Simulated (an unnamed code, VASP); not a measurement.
AlN in VASP and in the unnamed code

The input INCAR:

```
PREC = Accurate
ENCUT = 520
EDIFF = 1E-7
ISMEAR = 0
SIGMA = 0.05
LREAL = F
LASPH = T
NELM = 80
ALGO = Normal
ISIF = 2
LWAVE = F
LCHARG = T
LELF = T
LVHAR = T
NBANDS = 16
```

Contents of KPOINTS:

```
regular mesh
0
Gamma
  9 9 6
```

Contents of POSCAR:

```
AlN
1.0
    3.2758593918      0.0000000000      0.0000000000
   -1.6379296959      2.8369774526      0.0000000000
    0.0000000000      0.0000000000      4.1006874222
Al N
2 2
Direct
    0.3333333333      0.6666666667      0.7764639586
    0.6666666667      0.3333333333      0.2782257363
    0.3333333333      0.6666666667      0.1783047036
    0.6666666667      0.3333333333      0.7163471058
```

Input for the unnamed code:

```yaml
crystal:
  lattice:
    - [3.2758593918, 0.0, 0.0]
    - [-1.6379296959, 2.8369774526, 0.0]
    - [0.0, 0.0, 4.1006874222]
  atoms:
    - { symbol: Al, position: [0.3333333333, 0.6666666667, 0.7764639586] }
    - { symbol: Al, position: [0.6666666667, 0.3333333333, 0.2782257363] }
    - { symbol: "N", position: [0.3333333333, 0.6666666667, 0.1783047036] }
    - { symbol: "N", position: [0.6666666667, 0.3333333333, 0.7163471058] }
basis:
  ecutwfc: 520.0
kpoints:
  mp_grid: { grid: [9, 9, 6] }
hamiltonian:
  xc: lda
  pseudopotentials: { kind: paw, paw: { folder: soft_1 } }
scf:
  occupations: { method: gaussian, width: 0.05 }
output:
  forces: true
  stress: true
  eigenvalues: true
  write_density: true
  write_potential: true
  elf: true
  volumetric_format: npy
```

Change from the starting cell: mode 4 frozen in at -0.216 Å and mode 10 at -0.078 Å (largest displacements).

Alike in both runs: task single point; functional LDA; k mesh 9 × 9 × 6; occupations gaussian, width 0.05 eV; no spin polarisation.

|  | VASP | unnamed code |
| --- | --- | --- |
| version | VASP 6.6.1 | unnamed code |
| potentials or method | VASP PAW LDA potentials, release 64 (Al, N), cutoff 520 eV | scalar-relativistic, plane waves, PAW |
| valence electrons in the cell | 16 | 16 |

```csv
,VASP,unnamed code,unnamed code less VASP
gap on the k mesh at the Fermi level (eV),4.05,4.05,+0.001
least direct gap on the mesh (eV),4.05,4.05,+0.001
pressure (GPa),15.9,15.0,-0.93
"traceless stress, the component that is largest in VASP (GPa)",42.94,42.22,-0.714
rms of the force components (eV/Å),2.544,2.488,-0.0561
```

LDA's correlation is that of Perdew and Zunger in VASP and of Perdew and Wang (1992) in the unnamed code. Atom by atom the forces differ by 0.058 eV/Å (rms over components).

Run times:

- unnamed code: 1.8 s of wall time on 1 thread of an AMD EPYC 9R45 (Zen 5), started by `dft run input.yaml --threads 1 --pin off --max-ram 2048MiB --backend cpu --events-out ev --progress --plain --runs-dir out`.

Each time is that of a single run on a shared host, so it is rough. A time includes anything else that the run computed. The unnamed code was a development build.
